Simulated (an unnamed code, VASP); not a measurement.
## Two plane-wave programs on In2PN

Contents of POSCAR:

```
In2PN
1.0
    3.8621736918      0.0000000000      0.0000000000
    0.0000000000      3.8621736918      0.0000000000
    0.0000000000      0.0000000000      5.4270904366
N In P
1 2 1
Direct
    0.0000000000      0.0000000000      0.0000000000
    0.0000000000      0.5000000000      0.7917517669
    0.5000000000      0.0000000000      0.2082482331
    0.5000000000      0.5000000000      0.5000000000
```

INCAR.step1

```
SYSTEM = In2PN
ALGO = Normal ; EDIFF = 1E-5
ENCUT = 660 ; GGA = PE
GGA_COMPAT = .FALSE. ; ISMEAR = -1
LASPH = .TRUE. ; LCHARG = .FALSE.
LREAL = .FALSE. ; LWAVE = .TRUE.
NBANDS = 26 ; NELM = 120
PREC = Accurate ; SIGMA = 0.02
```

INCAR.step2

```
SYSTEM = In2PN
ALGO = Normal ; EDIFF = 1E-6
ENCUT = 660 ; GGA_COMPAT = .FALSE.
ISIF = 2 ; ISMEAR = -1
ISTART = 1 ; LASPH = .TRUE.
LCHARG = .FALSE. ; LMIXTAU = .TRUE.
LREAL = .FALSE. ; LWAVE = .FALSE.
METAGGA = R2SCAN ; NBANDS = 26
NELM = 120 ; PREC = Accurate
SIGMA = 0.02
```

File KPOINTS:

```
k-points
0
G
  3 3 3
  0 0 0
```

Input for the unnamed code:

```yaml
crystal:
  lattice:
    - [3.8621736918, 0.0, 0.0]
    - [0.0, 3.8621736918, 0.0]
    - [0.0, 0.0, 5.4270904366]
  atoms:
    - { symbol: "N", position: [0.0, 0.0, 0.0] }
    - { symbol: In, position: [0.0, 0.5, 0.7917517669] }
    - { symbol: P, position: [0.5, 0.5, 0.5] }
    - { symbol: In, position: [0.5, 0.0, 0.2082482331] }
kpoints:
  mp_grid: { grid: [3, 3, 3] }
hamiltonian:
  xc: r2scan
scf:
  occupations: { method: fermi_dirac, width: 0.02 }
  n_extra_bands: 5
output:
  forces: true
  stress: true
  eigenvalues: true
```

Alike in both runs: task single point; functional r2SCAN; k mesh 3 × 3 × 3; occupations fermi-dirac, width 0.02 eV; no spin polarisation.

|  | VASP | unnamed code |
| --- | --- | --- |
| version | VASP 6.6.1 | unnamed code |
| potentials or method | VASP PAW PBE potentials, release 64 (N, In_d, P) | plane waves |
| plane-wave cutoff (eV) | 660 | 500 |
| valence electrons in the cell | 36 | 36 |

The unnamed code gave:

- pressure (GPa): 0.4
- rms of the force components (eV/Å): 0.056

**Question.** Estimate VASP's values.

**Answer.** Pressure (GPa): 0.5; rms of the force components (eV/Å): 0.035.

VASP's potentials were made for PBE, not for r2SCAN.

The k mesh is coarse, so the values compare programs but aren't converged.

How long it took:

|  | unnamed code | VASP |
| --- | --- | --- |
| wall time | 2.8 s | not given |
| run on | 4 threads | 1 core |
| processor | Arm Neoverse N1 | Intel Xeon 8259CL |
| launch command | `dft run input.yaml --threads 4 --pin off --max-ram 3686MiB --backend cpu --events-out ev --progress --plain --runs-dir out` | `mpirun -np 1 vasp_std > vasp.out` |

Each run was timed once on a host shared with other jobs, which can slow it. A run may also have computed things that aren't shown. The unnamed code was a development build.
